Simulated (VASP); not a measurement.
**KSi32 (a cell with a defect): single point with r2SCAN**

The system is KSi32 (a cell with a defect).

```
Si K
1.0
    -5.46973    5.46973    5.46973
     5.46973   -5.46973    5.46973
     5.46973    5.46973   -5.46973
Si K
32 1
Direct
  0.99660 0.99957 0.24585
  0.00247 0.24881 0.00248
  0.00246 0.50250 0.74877
  0.99660 0.74587 0.49954
  0.24583 0.99957 0.99661
  0.25031 0.25328 0.75325
  0.24584 0.49664 0.49954
  0.22735 0.72739 0.22735
  0.49952 0.99957 0.77171
  0.49953 0.27175 0.49952
  0.49954 0.49664 0.24583
  0.49953 0.74587 0.99660
  0.77171 0.99957 0.49954
  0.75323 0.25327 0.25030
  0.74876 0.50250 0.00247
  0.75324 0.75034 0.75324
  0.01482 0.99957 0.49955
  0.99954 0.24957 0.24954
  0.98424 0.48428 0.98425
  0.99953 0.74957 0.74954
  0.24035 0.99957 0.24035
  0.24954 0.24957 0.99954
  0.24953 0.49957 0.74953
  0.24034 0.74038 0.49953
  0.49953 0.99957 0.01482
  0.49953 0.25876 0.75871
  0.49954 0.51486 0.49954
  0.49954 0.74039 0.24035
  0.75872 0.99958 0.75873
  0.75872 0.25875 0.49953
  0.74954 0.49957 0.24954
  0.74954 0.74957 0.99954
  0.49953 0.99957 0.49953
```

```
Program             : VASP 6.6.1
Task                : single point
Functional          : r2SCAN
Potentials or basis : VASP PAW PBE potentials, release 64 (Si, K_sv)
Cutoff              : 440 eV
k mesh              : 1 × 1 × 1, shifted
Occupations         : fermi-dirac, width 0.01 eV
Spin                : no spin polarisation
```

The largest force is 0.081 eV/Å.

Forces in eV/Å, atoms in the order of the input:
```
Si  -0.008  0.018  0.007
Si  -0.007 -0.018 -0.007
Si  -0.007 -0.007 -0.017
Si  -0.008  0.007  0.018
Si   0.007  0.018 -0.008
Si  -0.019  0.007  0.007
Si   0.007 -0.008  0.018
Si  -0.040 -0.040 -0.040
Si   0.038  0.039 -0.038
Si   0.039 -0.038  0.038
Si   0.018 -0.008  0.007
Si   0.018  0.007 -0.008
Si  -0.038  0.039  0.038
Si   0.007  0.007 -0.018
Si  -0.017 -0.006 -0.006
Si   0.008 -0.019  0.007
Si   0.036 -0.036 -0.036
Si   0.000  0.001  0.001
Si   0.033  0.032  0.033
Si   0.000  0.001  0.001
Si   0.000 -0.080  0.000
Si   0.001  0.001  0.000
Si   0.001  0.001  0.001
Si   0.000  0.000 -0.080
Si  -0.036 -0.036  0.037
Si   0.081 -0.001 -0.001
Si  -0.036  0.037 -0.036
Si  -0.080  0.000  0.000
Si  -0.001  0.081 -0.001
Si   0.000 -0.001  0.081
Si   0.001  0.000  0.001
Si   0.001  0.001  0.000
K    0.001  0.002  0.001
```

Levels at points of the mesh, in eV from the Fermi level:
```
           k point  band 64  band 65  band 66  band 67  band 68  band 69  band 70  band 71  band 72  band 73
(0.25, 0.25, 0.25)    -0.35    -0.35    -0.35    -0.35    -0.35     1.93     1.93     1.93     1.99     1.99
```

Wall time 7.9 min on 1 thread of Intel Xeon 8481C (shared host), peak memory 0.76 GiB.

Caveat: the k points lie up to 0.81 Å⁻¹ apart, too coarse for converged energies, forces and pressures; the cell carries a net charge on a neutralising background, which shifts energy and pressure; the cell is charged against a uniform background, so pressure and absolute levels hang on convention; the PAW data sets were made with another functional, which shifts forces and pressure a little.
